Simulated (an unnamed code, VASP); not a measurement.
P: VASP beside the unnamed code

```
P
1.0
     1.72632   -5.72566    0.00000
     1.72632    5.72566    0.00000
     0.00000    0.00000    4.76032
P
4
Cartesian
  1.7263 -4.6280 2.8029
  1.7263 4.6280 1.9574
  1.7263 -1.0977 0.4228
  1.7263 1.0977 4.3375
```

Change from the starting cell: volume scaled by 1.15.

Alike in both runs: task relaxation of cell and atoms; functional BLYP; k mesh 8 × 8 × 6; occupations fermi-dirac, width 0.05 eV; no spin polarisation.

```csv
,VASP,unnamed code
version,VASP 6.6.1,unnamed code
potentials or method,"VASP PAW PBE potentials, release 64 (P), cutoff 600 eV",all-electron PAW datasets made for the crystal
```

```csv
,VASP,unnamed code,unnamed code less VASP
relaxed volume (Å³/atom),32.60,34.21,+1.614
relaxed length of the cell vector where the two differ most in proportion (Å),8.152,8.526,+0.3740
```

VASP's potentials were made for PBE, not for BLYP. The unnamed code ran all-electron here, and VASP with PAW potentials.

Noted on VASP's run: the volume moved by over 15 %.

Cost of the runs:

- unnamed code: 77 s of wall time on 2 threads of an Arm Neoverse V1, started by `dft run input.yaml --threads 2 --pin off --max-ram 6144MiB --backend cpu --events-out ev --progress --plain --runs-dir out`.

Each run was timed once on a shared host, so it is rough. The unnamed code's time covers its whole relaxation, of 16 steps. The unnamed code was a development build. These times show the scale of the cost.
